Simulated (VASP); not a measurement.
Wanted: the native input for a VASP 6.6.1 run.

- Task: single point
- Functional: PBE
- Potentials or basis: VASP PAW PBE potentials, release 64 (Sn_d, Se)
- Cutoff: 520 eV
- k mesh: 4 × 6 × 6
- Occupations: gaussian, width 0.02 eV
- Spin: no spin polarisation
- Dipole correction: no
- Further INCAR settings: ALGO = Normal; EDIFF = 1e-07; NBANDS = 50

The structure of SnSe lies in POSCAR:

```
SnSe
1.0
   11.5378687204      0.0000000000      0.0000000000
    0.0000000000      4.1778146553      0.0000000000
    0.0000000000      0.0000000000      4.4189405165
Sn Se
4 4
Direct
    0.1184329813      0.2500000000      0.1004454184
    0.3815670187      0.7500000000      0.6004454184
    0.6184329813      0.2500000000      0.3995545816
    0.8815670187      0.7500000000      0.8995545816
    0.3569016242      0.2500000000      0.0235129995
    0.1430983758      0.7500000000      0.5235129995
    0.8569016242      0.2500000000      0.4764870005
    0.6430983758      0.7500000000      0.9764870005
```

The input as run:

INCAR

```
  ALGO = Normal
  EDIFF = 1E-7
  ENCUT = 520
  GGA = PE
  ISIF = 2
  ISMEAR = 0
  KPAR = 2
  LASPH = True
  LCHARG = False
  LREAL = False
  LWAVE = False
  NBANDS = 50
  NELM = 80
  PREC = Accurate
  SIGMA = 0.02
```

KPOINTS

```
k-points
0
Gamma
  4 6 6
```

Potentials or basis: VASP PAW PBE potentials, release 64 (Sn_d, Se).

Run with:

```bash
$ cat potpaw_PBE.64/Sn_d/POTCAR potpaw_PBE.64/Se/POTCAR > POTCAR
$ mpirun -np 2 vasp_std > vasp.out
```

It gave:

```
Pressure               : 1.8 GPa
Largest force          : 0.015 eV/Å
Band gap on the k mesh : 0.47 eV (least direct gap 0.62 eV)
```

Caveat: semilocal functionals underestimate gaps, and a narrow one can read as zero; spin-orbit coupling is left out, which moves the levels of the heavy elements.

Wall time 2.1 min on 2 MPI ranks on Intel(R) Xeon(R) 6975P-C (Granite Rapids) (shared host), peak memory 0.56 GiB a rank.
